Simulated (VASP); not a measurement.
# Cs2CmCl6 (Fm-3m) in VASP: single point with PBE

Aim: the single point of Cs2CmCl6 with PBE.

Everything below comes from runs of VASP 6.6.1. Logs are shortened: lines on timing, memory, paths and dates and some standing lists are left out, and cuts for length are marked.

**1. The cell of the first run**

It takes space group Fm-3m (No. 225, cubic). Conventional cell: a = 11.323 Å, b = 11.323 Å, c = 11.323 Å, α = 90.00°, β = 90.00°, γ = 90.00°. Within 5.3 Å of Cs (site symmetry -43m) lie 12 Cl at 4.01 Å and 4 Cm at 4.90 Å. Within 3.5 Å of Cm (site symmetry m-3m) lie 6 Cl at 2.64 Å. Cl (site symmetry 4mm) has 1 Cm at 2.64 Å within 3.5 Å.

**2. Single point, PBE, collinear spin**

Contents of INCAR:

```
ALGO     = Normal         # electronic algorithm
EDIFF    = 1E-6           # SCF threshold, eV
ENCUT    = 500            # plane-wave cutoff, eV
GGA      = PE             # functional
GGA_COMPAT= F            
ISIF     = 2              # what is computed and relaxed
ISMEAR   = 0              # smearing method
ISPIN    = 2              # spin polarisation
LASPH    = T              # aspherical terms in the spheres
LCHARG   = F              # write CHGCAR
LMAXMIX  = 6              # l up to which the mixer works
LORBIT   = 11             # projections on sites
LREAL    = F              # projectors in reciprocal space
LWAVE    = F              # write WAVECAR
MAGMOM   = 0 0 7.04 0 0 0 0 0 0 # initial moments
NBANDS   = 53             # bands
NELM     = 200            # most SCF steps
PREC     = Accurate       # precision mode
SIGMA    = 0.05           # smearing width, eV
```

Contents of KPOINTS:

```
k-points
0
Gamma
  4 4 4
```

Contents of POSCAR:

```
Cs2CmCl6
1.0
    0.0000000000      5.6615244451      5.6615244451
    5.6615244451      0.0000000000      5.6615244451
    5.6615244451      5.6615244451      0.0000000000
Cs Cm Cl
2 1 6
Direct
    0.2500000000      0.2500000000      0.2500000000
    0.7500000000      0.7500000000      0.7500000000
    0.0000000000      0.0000000000      0.0000000000
    0.7672785819      0.2327214181      0.2327214181
    0.2327214181      0.7672785819      0.7672785819
    0.2327214181      0.7672785819      0.2327214181
    0.7672785819      0.2327214181      0.7672785819
    0.2327214181      0.2327214181      0.7672785819
    0.7672785819      0.7672785819      0.2327214181
```

Potentials or basis: VASP PAW PBE potentials, release 64 (Cs_sv, Cm, Cl).

On the command line:

```console
$ cat potpaw_PBE.64/Cs_sv/POTCAR potpaw_PBE.64/Cm/POTCAR potpaw_PBE.64/Cl/POTCAR > POTCAR
$ mpirun -np 1 vasp_std > vasp.out
```

OUTCAR:

```text
EDIFF = 1E-6
   ENCUT = 500
   GGA = PE
   ISIF = 2
   ISMEAR = 0
   ISPIN = 2
   LASPH = T
   LORBIT = 11
   LREAL = F
   NELM = 200
   PREC = Accurate

 ion  position               nearest neighbor table
   1  0.250  0.250  0.250-
   2  0.750  0.750  0.750-
   3  0.000  0.000  0.000-   4 2.64   5 2.64   6 2.64   7 2.64   8 2.64   9 2.64
   4  0.767  0.233  0.233-   3 2.64
   5  0.233  0.767  0.767-   3 2.64
   6  0.233  0.767  0.233-   3 2.64
   7  0.767  0.233  0.767-   3 2.64
   8  0.233  0.233  0.767-   3 2.64
   9  0.767  0.767  0.233-   3 2.64

  LATTYP: Found a face centered cubic cell.
 ALAT       =    11.3230488902

  Lattice vectors:

 A1 = (   0.0000000000,   5.6615244451,   5.6615244451)
 A2 = (   5.6615244451,   0.0000000000,   5.6615244451)
 A3 = (   5.6615244451,   5.6615244451,   0.0000000000)

Analysis of symmetry for initial positions (statically):
=====================================================================
 Subroutine PRICEL returns:
 Original cell was already a primitive cell.

 Routine SETGRP: Setting up the symmetry group for a
 face centered cubic supercell.

 Subroutine GETGRP returns: Found 48 space group operations
 (whereof 48 operations were pure point group operations)
 out of a pool of 48 trial point group operations.

The static configuration has the point symmetry O_h .

Analysis of symmetry for dynamics (positions and initial velocities):
=====================================================================
 Subroutine PRICEL returns:
 Original cell was already a primitive cell.

 Routine SETGRP: Setting up the symmetry group for a
 face centered cubic supercell.

 Subroutine GETGRP returns: Found 48 space group operations
 (whereof 48 operations were pure point group operations)
 out of a pool of 48 trial point group operations.

The dynamic configuration has the point symmetry O_h .

Analysis of structural, dynamic, and magnetic symmetry:
=====================================================================
 Subroutine PRICEL returns:
 Original cell was already a primitive cell.

 Routine SETGRP: Setting up the symmetry group for a
 face centered cubic supercell.

 Subroutine GETGRP returns: Found 48 space group operations
 (whereof 48 operations were pure point group operations)
 out of a pool of 48 trial point group operations.

The overall configuration has the point symmetry O_h .

 Subroutine INISYM returns: Found 48 space group operations
 (whereof 48 operations are pure point group operations),
 and found     1 'primitive' translations

----------------------------------------------------------------------------------------

                                     Primitive cell

  volume of cell :     362.9361

  direct lattice vectors                    reciprocal lattice vectors
     0.000000000  5.661524445  5.661524445    -0.088315436  0.088315436  0.088315436
     5.661524445  0.000000000  5.661524445     0.088315436 -0.088315436  0.088315436
     5.661524445  5.661524445  0.000000000     0.088315436  0.088315436 -0.088315436

  length of vectors
     8.006604654  8.006604654  8.006604654     0.152966822  0.152966822  0.152966822

  position of ions in fractional coordinates (direct lattice)
     0.250000000  0.250000000  0.250000000
     0.750000000  0.750000000  0.750000000
     0.000000000  0.000000000  0.000000000
     0.767278582  0.232721418  0.232721418
     0.232721418  0.767278582  0.767278582
     0.232721418  0.767278582  0.232721418
     0.767278582  0.232721418  0.767278582
     0.232721418  0.232721418  0.767278582
     0.767278582  0.767278582  0.232721418

  ion indices of the primitive-cell ions
   primitive index   ion index
                 1           1
                 2           2
                 3           3
                 4           4
                 5           5
                 6           6
[... 45 lines left out ...]
   ions per type =               2   1   6
   NGX,Y,Z   is equivalent  to a cutoff of  12.46, 12.46, 12.46 a.u.
   NGXF,Y,Z  is equivalent  to a cutoff of  24.92, 24.92, 24.92 a.u.
 SYSTEM =  unknown system
   PREC   = accura    normal or accurate (medium, high low for compatibility)
   ISTART =      0    job   : 0-new  1-cont  2-samecut
   ICHARG =      2    charge: 1-file 2-atom 10-const
   ISPIN  =      2    spin polarized calculation?
   LNONCOLLINEAR =      F non collinear calculations
   LSORBIT =      F    spin-orbit coupling
   LASPH  =      T    aspherical Exc in radial PAW
   ENCUT  =  500.0 eV  36.75 Ry    6.06 a.u.  14.60 14.60 14.60*2*pi/ulx,y,z
   NELM   =    200;   NELMIN=  2; NELMDL= -5     # of ELM steps
   EDIFF  = 0.1E-05   stopping-criterion for ELM
   LREAL  =      F    real-space projection
   EDIFFG = 0.1E-04   stopping-criterion for IOM
   NSW    =      0    number of steps for IOM
   IBRION =     -1    ionic relax: 0-MD 1-quasi-New 2-CG
   NFREE  =      0    steps in history (QN), initial steepest desc. (CG)
   ISIF   =      2    stress and relaxation
   ISYM   =      2    0-nonsym 1-usesym 2-fastsym
   POTIM  = 0.5000    time-step for ionic-motion
   TEBEG  =    0.0;   TEEND  =   0.0 temperature during run
   PSTRESS=    0.0 pullay stress
   NELECT =      78.0000    total number of electrons
   NUPDOWN=      -1.0000    fix difference up-down
   EMIN   =  10.00;   EMAX   =-10.00  energy-range for DOS
   EFERMI =   0.00;   METHOD = LEGACY
   ISMEAR =     0;   SIGMA  =   0.05  broadening in eV -4-tet -1-fermi 0-gaus
   EFERMI_NEDOS =   21; number of points for ismear=-14 and -15
   IALGO  =     38    algorithm
   IMIX   =      4    mixing-type and parameters
     AMIX     =   0.40;   BMIX     =  1.00
     AMIX_MAG =   1.60;   BMIX_MAG =  1.00
  volume/ion in A,a.u.               =      40.33       272.13
  Fermi-wavevector in a.u.,A,eV,Ry     =   0.980610  1.853084 13.083307  0.961596
  Thomas-Fermi vector in A             =   2.111553
   LORBIT       =     11    0 simple, 1 ext, 2 COOP (PROOUT), +10 PAW based schemes
   GGA     = PE    functional components
   LHFCALC =     F    Hartree Fock is set to
   AEXX    =    0.0000 exact exchange contribution
   IVDW    =     0    specifies the selected vdW correction
   LEPSILON=     F    determine dielectric tensor
   LRPA    =     F    only Hartree local field effects (RPA)
 spin polarized calculation
 Gauss-broadening in eV      SIGMA  =   0.05
  energy-cutoff  :      500.00
  volume of cell :      362.94
 maximum number of plane-waves:      9272
 NGX is ok and might be reduce to    60
   NGX = 29   NGY = 29   NGZ = 29

 number of electron      77.9999993 magnetization       5.9999856

 Free energy of the ion-electron system (eV)
  ---------------------------------------------------
  ext. energy  EPLUGINS =         0.00000000
  ---------------------------------------------------
  free energy    TOTEN  =       -47.13430688 eV

  energy without entropy =      -47.11753754  energy(sigma->0) =      -47.12592221

 E-fermi :  -0.9486     XC(G=0):  -7.1686

 val. band max:       -0.9748752558   @ k =   0.5000   0.5000   0.0000
 cond. band min:      -0.9413594476   @ k =   0.5000   0.2500   0.0000
 fundamental gap:      0.0335158083
 Fermi energy:        -0.9485753179

 spin component 1

 k-point     1 :       0.0000    0.0000    0.0000
  band No.  band energies     occupation
      1     -51.4169      1.00000
      2     -21.2520      1.00000
      3     -21.2520      1.00000
      4     -21.2520      1.00000
      5     -20.6545      1.00000
      6     -20.6500      1.00000
[... 421 lines left out ...]
     50       5.9710      0.00000
     51       6.2929      0.00000
 Fermi energy:        -0.9485753179

 spin component 2

 k-point     1 :       0.0000    0.0000    0.0000
  band No.  band energies     occupation
      1     -47.9378      1.00000
      2     -20.6546      1.00000
      3     -20.6501      1.00000
      4     -18.9080      1.00000
      5     -18.9080      1.00000
      6     -18.9080      1.00000
[... 421 lines left out ...]
     50       6.0010      0.00000
     51       6.3059      0.00000
 [bands above 51 left out]

------------------------ aborting loop because EDIFF is reached ----------------------------------------

  FORCE on cell =-STRESS in cart. coord.  units (eV):
  Direction    XX          YY          ZZ          XY          YZ          ZX
  --------------------------------------------------------------------------------------
  -------------------------------------------------------------------------------------
  Total       -1.8365646     -1.8365646     -1.8365646      0.0000000      0.0000000      0.0000000
  in kB       -8.1074942     -8.1074942     -8.1074942      0.0000000      0.0000000      0.0000000
  external PRESSURE =      -8.1074942 kB  Pullay stress =       0.0000000 kB

 VOLUME and BASIS-vectors are now :
 -----------------------------------------------------------------------------
  energy-cutoff  :      500.00
  volume of cell :      362.94
      direct lattice vectors                 reciprocal lattice vectors
     0.000000000  5.661524445  5.661524445    -0.088315436  0.088315436  0.088315436
     5.661524445  0.000000000  5.661524445     0.088315436 -0.088315436  0.088315436
     5.661524445  5.661524445  0.000000000     0.088315436  0.088315436 -0.088315436

 POSITION                                       TOTAL-FORCE (eV/Angst)
 -----------------------------------------------------------------------------------
      2.83076      2.83076      2.83076         0.000000     -0.000000     -0.000000
      8.49229      8.49229      8.49229         0.000000     -0.000000     -0.000000
      0.00000      0.00000      0.00000         0.000000     -0.000000     -0.000000
      2.63512      5.66152      5.66152        -0.043273     -0.000000     -0.000000
      8.68793      5.66152      5.66152         0.043273     -0.000000     -0.000000
      5.66152      2.63512      5.66152         0.000000     -0.043273     -0.000000
      5.66152      8.68793      5.66152         0.000000      0.043273     -0.000000
      5.66152      5.66152      2.63512         0.000000     -0.000000     -0.043273
      5.66152      5.66152      8.68793         0.000000     -0.000000      0.043273
 -----------------------------------------------------------------------------------
    total drift:                               -0.000000      0.000000     -0.000000

  FREE ENERGIE OF THE ION-ELECTRON SYSTEM (eV)
  ---------------------------------------------------
  free  energy   TOTEN  =       -47.1343068845 eV

  energy  without entropy=      -47.1175375376  energy(sigma->0) =      -47.12592221

 total charge

# of ion       s       p       d       f       tot
--------------------------------------------------
    1        1.830   4.713   0.009   0.000   6.553
    2        1.830   4.713   0.009   0.000   6.553
    3        2.166   6.262   0.740   6.915  16.083
    4        1.600   3.516   0.000   0.000   5.116
    5        1.600   3.516   0.000   0.000   5.116
    6        1.600   3.516   0.000   0.000   5.116
    7        1.600   3.516   0.000   0.000   5.116
    8        1.600   3.516   0.000   0.000   5.116
    9        1.600   3.516   0.000   0.000   5.116
--------------------------------------------------
tot         15.427  36.782   0.759   6.915  59.883

 magnetization (x)

# of ion       s       p       d       f       tot
--------------------------------------------------
    1        0.000  -0.000   0.000   0.000  -0.000
    2        0.000  -0.000   0.000   0.000  -0.000
    3        0.021  -0.097   0.081   6.228   6.233
    4       -0.001  -0.060   0.000   0.000  -0.061
    5       -0.001  -0.060   0.000   0.000  -0.061
    6       -0.001  -0.060   0.000   0.000  -0.061
    7       -0.001  -0.060   0.000   0.000  -0.061
    8       -0.001  -0.060   0.000   0.000  -0.061
    9       -0.001  -0.060   0.000   0.000  -0.061
--------------------------------------------------
tot          0.014  -0.454   0.081   6.228   5.869
```

Wall time 17 min (1 thread of Intel Xeon 8259CL, shared host); peak memory 0.82 GiB.

What came out:

| Quantity | Value |
| --- | --- |
| Free energy | -47.1343 eV |
| Pressure | -0.8 GPa |
| Largest force | 0.043 eV/Å |
| Band gap on the k mesh | zero (filled and empty bands overlap) |
| Net moment | 6.00 μB per cell |
| Site moments | Cs -0.00; Cm +6.23; Cl -0.06 μB |
| Valence electrons inside the program's atomic spheres | Cs 6.55; Cm 16.08; Cl 5.12 |

Forces in eV/Å, atoms in the order of the input:
```
Cs   0.000  0.000  0.000
Cs   0.000  0.000  0.000
Cm   0.000  0.000  0.000
Cl  -0.043  0.000  0.000
Cl   0.043  0.000  0.000
Cl   0.000 -0.043  0.000
Cl   0.000  0.043  0.000
Cl   0.000  0.000 -0.043
Cl   0.000  0.000  0.043
```

Levels at points of the mesh, in eV from the Fermi level:
Spin up:
| k point | band 37 | band 38 | band 39 | band 40 | band 41 | band 42 | band 43 | band 44 | band 45 | band 46 |
| --- | --- | --- | --- | --- | --- | --- | --- | --- | --- | --- |
| (0.00, 0.00, 0.00) | -0.58 | -0.54 | -0.54 | -0.54 | 0.06 | 0.06 | 0.06 | 4.78 | 4.93 | 4.93 |
| (0.50, 0.00, 0.00) | -0.68 | -0.68 | -0.64 | -0.51 | -0.26 | 0.04 | 0.04 | 5.04 | 5.10 | 5.10 |
| (0.50, 0.50, 0.00) | -0.65 | -0.65 | -0.65 | -0.55 | -0.19 | -0.03 | -0.03 | 4.99 | 5.30 | 5.30 |
Spin down:
| k point | band 33 | band 34 | band 35 | band 36 | band 37 | band 38 | band 39 | band 40 |
| --- | --- | --- | --- | --- | --- | --- | --- | --- |
| (0.00, 0.00, 0.00) | -0.96 | -0.58 | -0.58 | -0.58 | 2.41 | 2.52 | 2.52 | 2.52 |
| (0.50, 0.00, 0.00) | -0.98 | -0.73 | -0.73 | -0.68 | 2.41 | 2.51 | 2.51 | 2.54 |
| (0.50, 0.50, 0.00) | -1.00 | -0.86 | -0.86 | -0.59 | 2.42 | 2.51 | 2.51 | 2.52 |

Caveat: the magnetic or orbital state may not be the lowest; spin-orbit coupling is left out, which moves the levels of the heavy elements.

The gap in the log of VASP goes by the Fermi energy; the results here count the filled bands.